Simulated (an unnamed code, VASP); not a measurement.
Mg3Te: VASP beside the unnamed code

```
CELL_PARAMETERS angstrom
-2.24556 2.24556 5.56516
2.24894 -2.24894 5.56790
2.20277 2.20615 -5.56653
ATOMIC_POSITIONS crystal
Mg 0.50363 0.50333 0.00000
Mg 0.75910 0.24557 0.50922
Mg 0.24988 0.73635 0.49078
Te 0.98739 0.01476 0.00000
```

Alike in both runs: task single point; functional PBEsol; k mesh 12 × 12 × 12; occupations gaussian, width 0.1 eV; no spin polarisation.

```csv
,VASP,unnamed code
version,VASP 6.6.1,unnamed code
potentials or method,"VASP PAW PBE potentials, release 64 (Mg, Te)","scalar-relativistic, plane waves, PAW"
plane-wave cutoff (eV),520,420
valence electrons in the cell,12,46
```

|  | VASP | unnamed code | unnamed code less VASP |
| --- | --- | --- | --- |
| gap on the k mesh at the Fermi level (eV) | none | none | - |
| pressure (GPa) | -4.5 | -4.4 | +0.06 |
| traceless stress, the component that is largest in VASP (GPa) | 0.64 | 0.65 | +0.014 |
| rms of the force components (eV/Å) | 0.052 | 0.051 | -0.0002 |

VASP's potentials were made for PBE, not for PBEsol. Atom by atom the forces differ by 0.000 eV/Å (rms over components). A gap of «none» marks a metal or a gap that the smearing closes. The functional is the same, so the differences come from potentials, cutoffs and numerics. VASP's potentials hold 12 valence electrons a cell and the unnamed code's 46, so a difference there can come from the potentials and not from the codes.

Neither program's run includes spin-orbit coupling.

Cost of the runs:

- unnamed code: 56 s of wall time on 1 thread (processor not recorded), started by `dft run input.yaml --threads 1 --pin off --max-ram 1331MiB --backend cpu --events-out ev --progress --plain --runs-dir out`.

Each run was timed once on a host shared with other jobs, which can slow it. A time includes anything else that the run computed. The unnamed code was a development build. These times show the scale of the cost.
